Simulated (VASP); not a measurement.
The system is AgCl (Chlorargyrite).

```
Ag Cl
1.0
     0.00000    2.77317    2.77317
     2.77317    0.00000    2.77317
     2.77317    2.77317    0.00000
Ag Cl
1 1
Direct
  0.00000 0.00000 0.00000
  0.50000 0.50000 0.50000
```

Program: VASP 6.6.1. Alike in all runs: task single point; potentials or basis VASP PAW PBE potentials, release 64 (Ag, Cl); no spin polarisation; cell as given; smearing gaussian 0.01 eV.

**Question.** Order these runs on this cell by their band gap on the k mesh, lowest first.
A. level r2SCAN; k mesh 4 × 4 × 4; cutoff (eV) 550
B. level PBEsol; k mesh 4 × 4 × 4; cutoff (eV) 500
C. level PBE; k mesh 8 × 8 × 8; cutoff (eV) 500

**Answer.** B (0.73 eV), C (0.91 eV), A (1.42 eV).

Caveats: some runs use coarse meshes.

A k mesh can miss the band edges.

Cost: 3 timed runs behind this (inputs of 2 atoms) took 4.1 to 20 s of wall time each, on one MPI rank of Intel Xeon 6975P-C (Granite Rapids). The hosts were shared with other jobs, which can slow a run.
